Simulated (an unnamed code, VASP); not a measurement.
## Fe: VASP beside the unnamed code

The input INCAR:

```
SYSTEM = Fe
PREC = Accurate ; ENCUT = 520
EDIFF = 1E-6 ; ISMEAR = -1
SIGMA = 0.05 ; LREAL = .FALSE.
LASPH = .TRUE. ; NELM = 150
ALGO = Normal ; ISIF = 2
LWAVE = .FALSE. ; LCHARG = .FALSE.
ISPIN = 2 ; MAGMOM = 2.612 2.481 2.481
LORBIT = 11 ; LMAXMIX = 4
GGA = B5 ; ALDAX = 1.0
AGGAX = 1.0 ; AGGAC = 1.0
ALDAC = 0.0 ; NBANDS = 23
```

KPOINTS

```
regular mesh
0
G
  10 10 15
  0 0 0
```

POSCAR

```
Fe
1.0
    4.1312084982      0.0000000000      0.0000000000
   -2.0656042491      3.5777315078      0.0000000000
    0.0000000000      0.0000000000      2.3440373355
Fe
3
Direct
    1.0000000000      0.0000000000      0.0000000000
    0.3333333333      0.6666666667      0.5000000000
    0.6666666667      0.3333333333      0.5000000000
```

Input for the unnamed code:

```yaml
crystal:
  lattice:
    - [4.1312084982, 0.0, 0.0]
    - [-2.0656042491, 3.5777315078, 0.0]
    - [0.0, 0.0, 2.3440373355]
  atoms:
    - { symbol: Fe, position: [1.0, 0.0, 0.0], spin: 2.612 }
    - { symbol: Fe, position: [0.3333333333, 0.6666666667, 0.5], spin: 2.481 }
    - { symbol: Fe, position: [0.6666666667, 0.3333333333, 0.5], spin: 2.481 }
hamiltonian:
  xc: blyp
  pseudopotentials:
    kind: paw
    paw:
      Fe: "pseudopotentials/Fe.paw"
basis:
  ecutwfc: 420
  fft_grid_basis: typed
kpoints:
  mp_grid: { grid: [10, 10, 15], shift: [0, 0, 0] }
magnetization:
  spin_polarized: true
scf:
  occupations: { method: fermi_dirac, width: 0.05 }
  lower_state_search: "off"
output:
  stress: true
```

Alike in both runs: task single point; functional BLYP; k mesh 10 × 10 × 15; occupations fermi-dirac, width 0.05 eV; collinear spin.

```csv
,VASP,unnamed code
version,VASP 6.6.1,unnamed code
potentials or method,"VASP PAW PBE potentials, release 64 (Fe)","plane waves (420 eV) with PAW, scalar-relativistic"
plane-wave cutoff (eV),520,420
valence electrons in the cell,24,48
```

```csv
,VASP,unnamed code,unnamed code less VASP
pressure (GPa),12.9,12.9,-0.02
"traceless stress, the component that is largest in VASP (GPa)",0.21,0.37,+0.163
net moment per atom (μB),2.32,2.32,0.000
size of the moment on the site where the two differ most (μB),2.21,2.22,+0.012
```

VASP's potentials were made for PBE, not for BLYP. Site moments also hang on the region over which each program counts them. The functional is the same, so the differences come from potentials, cutoffs and numerics. VASP's potentials hold 24 valence electrons a cell and the unnamed code's 48, so a difference there can come from the potentials and not from the codes.

Run times:

- unnamed code: 12 s of wall time on 2 threads of an Arm Neoverse V1.

Each run was timed once on a shared host, so it is rough. A time includes anything else that the run computed. The unnamed code was a development build.
